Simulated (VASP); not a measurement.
Ti3C: single point with PBE

Crystal: Ti3C.

```
Ti C
1.0
     2.62292    1.51434    2.14687
    -2.62292    1.51434    2.14687
     0.00000   -3.02869    2.14687
Ti C
3 1
Direct
  0.62846 0.12890 0.62846
  0.62846 0.62846 0.12890
  0.12890 0.62846 0.62846
  0.13012 0.13012 0.13012
```

The cell was generated, and may not be a known phase.

```yaml
Program: VASP 6.6.1
Task: single point
Functional: PBE
Potentials_or_basis: VASP PAW PBE potentials, release 64 (Ti_sv, C)
Cutoff: 600 eV
k_mesh: 5 × 5 × 5
Occupations: gaussian, width 0.2 eV
Spin: no spin polarisation
Dipole_correction: no
Further_INCAR_settings: ALGO = Normal; EDIFF = 1e-06; NBANDS = 28
```

```yaml
Pressure: -0.4 GPa
Largest_force: 0.014 eV/Å
Band_gap_on_the_k_mesh: zero (bands 20 and 21 overlap by 1.74 eV)
```

Forces on the atoms (eV/Å):
```
Ti   0.009 -0.005  0.005
Ti   0.000  0.011  0.005
Ti  -0.009 -0.005  0.005
C    0.000  0.000 -0.014
```

Stress tensor (GPa, compression positive):
```
-0.31  0.00  0.00
 0.00 -0.31  0.00
 0.00  0.00 -0.67
```

Levels at points of the mesh, in eV from the Fermi level:
| k point | band 18 | band 19 | band 20 | band 21 | band 22 | band 23 |
| --- | --- | --- | --- | --- | --- | --- |
| (0.00, 0.00, 0.00) | -1.81 | -1.81 | -1.30 | -1.30 | -1.30 | 2.15 |

Run time: 47 s on 1 thread of Intel Xeon 8481C, with other jobs on the host, peak memory 0.18 GiB.
